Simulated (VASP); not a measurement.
ZrN: single point with PBE

System: ZrN, a slab with vacuum.

```
Zr N
1.0
     3.41584    0.00000    0.00000
     0.00000    3.41584    0.00000
     0.00000    0.00000   23.62323
Zr N
3 3
Direct
  0.50000 0.50000 0.56006
  0.00000 0.00000 0.65287
  0.50000 0.50000 0.74347
  0.00000 0.00000 0.55715
  0.50000 0.50000 0.65425
  0.00000 0.00000 0.75038
```

* Program: VASP 6.6.1
* Task: single point
* Functional: PBE
* Potentials or basis: VASP PAW PBE potentials, release 64 (Zr_sv, N)
* Cutoff: 520 eV
* k mesh: 10 × 10 × 1
* Occupations: methfessel-paxton, width 0.1 eV
* Spin: no spin polarisation
* Dipole correction: yes
* Further INCAR settings: ALGO = Normal; EDIFF = 1e-06; NBANDS = 34; NELMDL = -8

* Largest force: 1.609 eV/Å
* Band gap on the k mesh: zero (an odd number of electrons rules out a gap without spin polarisation)

Forces on the atoms (eV/Å):
```
Zr   0.000  0.000  1.609
Zr   0.000  0.000 -0.055
Zr   0.000  0.000 -0.012
N    0.000  0.000 -0.823
N    0.000  0.000 -0.781
N    0.000  0.000  0.062
```

Levels at points of the mesh, in eV from the Fermi level:
| k point | band 23 | band 24 | band 25 | band 26 | band 27 | band 28 | band 29 | band 30 |
| --- | --- | --- | --- | --- | --- | --- | --- | --- |
| (0.00, 0.00, 0.00) | -2.71 | -2.29 | -2.29 | -1.71 | -0.35 | 0.05 | 0.15 | 0.15 |
| (0.50, 0.00, 0.00) | -4.30 | -3.67 | 0.91 | 1.25 | 1.42 | 1.53 | 2.08 | 2.24 |
| (0.50, 0.50, 0.00) | -3.34 | -2.25 | -1.96 | -1.96 | 0.77 | 0.77 | 1.90 | 3.09 |

Wall time 11 min on 1 thread of Intel(R) Xeon(R) Platinum 8259CL CPU @ 2.50GHz (Skylake/Cascade Lake) (shared host), peak memory 0.45 GiB.

Caveat: an odd number of electrons without spin polarisation forces a metal; a magnetic or distorted state may lie lower.
